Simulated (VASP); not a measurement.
Set up this calculation in VASP 6.6.1, as the native input.

| Property | Result |
| --- | --- |
| Task | single point |
| Functional | PBE |
| Dispersion | D3(BJ) |
| Potentials or basis | VASP PAW PBE potentials, release 64 (Si, Al) |
| Cutoff | 520 eV |
| k mesh | 2 × 2 × 2 |
| Occupations | fermi-dirac, width 0.02 eV |
| Spin | collinear spin |
| Starting moments | [0.0, 0.0, 0.0, 0.0, 0.0, 0.0, 0.0, 0.0, 0.0, 0.0, 0.0, 0.0, 0.0, 0.0, 0.0, 0.0, 1.0] μB |
| Dipole correction | no |
| Further INCAR settings | LREAL = Auto; ALGO = Normal; EDIFF = 1e-06; NBANDS = 52 |

The structure of AlSi16 (a cell with a defect) lies in POSCAR:

```
AlSi16
1.0
    0.0000000000      5.4300000000      5.4300000000
    5.4300000000      0.0000000000      5.4300000000
    5.4300000000      5.4300000000      0.0000000000
Si Al
16 1
Direct
    0.0407642726     -0.0054972376     -0.0403038674
    0.1559116022      0.1381399632      0.0903130755
   -0.0451933702      0.0415101289      0.4601841621
    0.0901565378      0.0891620626      0.6369337017
    0.0526519337      0.4973112339     -0.0286372007
    0.1303867403      0.6321546961      0.1196316759
    0.0386648250      0.4577440147      0.4823480663
    0.1095764273      0.6531123389      0.6071454880
    0.5012338858      0.0431307551     -0.0749171271
    0.6385451197      0.2079742173      0.0180294659
    0.4609944751     -0.0980294659      0.6357642726
    0.5749631676      0.1673572744      0.5671731123
    0.4998710866      0.4804235727      0.1404235727
    0.6675230203      0.6869152855      0.0634714549
    0.4630939227      0.5301657459      0.4768324125
    0.6744567219      0.5369981584      0.6889686924
    0.7065837937      0.7925690608      0.3127532228
```

These files were run (other wordings do the same):

INCAR

```
PREC = Accurate
ENCUT = 520
EDIFF = 1E-6
ISMEAR = -1
SIGMA = 0.02
LREAL = Auto
LASPH = T
NELM = 150
ALGO = Normal
ISIF = 2
LWAVE = F
LCHARG = F
ISPIN = 2
MAGMOM = 0 0 0 0 0 0 0 0 0 0 0 0 0 0 0 0 1
LORBIT = 11
GGA = PE
IVDW = 12
NBANDS = 52
```

KPOINTS

```
Automatic mesh
0
Gamma
  2 2 2
```

Potentials or basis: VASP PAW PBE potentials, release 64 (Si, Al).

Run with:

```sh
$ cat potpaw_PBE.64/Si/POTCAR potpaw_PBE.64/Al/POTCAR > POTCAR
$ mpirun -np 1 vasp_std > vasp.out
```

Results of the run:

```json
{
 "Pressure": "1.8 GPa",
 "Largest force": "3.839 eV/Å",
 "Net moment": "0.00 μB per cell",
 "Valence electrons inside the program's atomic spheres": "Si 1.71, 1.72, 1.66, 1.73, 1.70, 1.67, 1.63, 1.65, 1.69, 1.62 (each value once); Al 0.78",
 "Dispersion energy per atom": "-0.329 eV"
}
```

Caveat: the k points lie up to 0.50 Å⁻¹ apart; the atoms stand as in a frame of molecular dynamics.

It took 4.4 min on 1 thread of AMD EPYC 9R45 96-Core Processor (Zen 5), with other jobs on the host, peak memory 0.67 GiB.
